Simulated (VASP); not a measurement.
## GaAs: single point with PBE

The system is GaAs.

```
Ga As
1.0
     0.00000    2.87521    2.87521
     2.87521    0.00000    2.87521
     2.87521    2.87521    0.00000
Ga As
1 1
Direct
  0.00000 0.00000 0.00000
  0.25000 0.25000 0.25000
```

```yaml
Program: VASP 6.6.1
Task: single point
Functional: PBE
Potentials_or_basis: VASP PAW PBE potentials, release 64 (Ga_d, As)
Cutoff: 500 eV
k_mesh: 4 × 4 × 4
Occupations: methfessel-paxton, width 0.01 eV
Spin: no spin polarisation
```

The pressure is 0.1 GPa and the band gap on the k mesh is 0.13 eV.

Levels at points of the mesh, in eV from the valence-band top:
| k point | band 6 | band 7 | band 8 | band 9 | band 10 | band 11 | band 12 | band 13 |
| --- | --- | --- | --- | --- | --- | --- | --- | --- |
| (0.00, 0.00, 0.00) | -12.37 | 0.00 | 0.00 | 0.00 | 0.13 | 3.68 | 3.68 | 3.68 |
| (0.50, 0.00, 0.00) | -10.76 | -6.40 | -1.07 | -1.07 | 0.84 | 4.58 | 4.58 | 7.68 |
| (0.50, 0.50, 0.00) | -10.07 | -6.62 | -2.52 | -2.52 | 1.53 | 1.66 | 9.75 | 9.75 |

Wall time 8.3 s on 1 thread of AMD EPYC 7R13 Processor (Zen 3), on a shared host, peak memory 0.13 GiB.

Caveat: the k points lie up to 0.47 Å⁻¹ apart; semilocal functionals underestimate gaps, and a narrow one can read as zero.
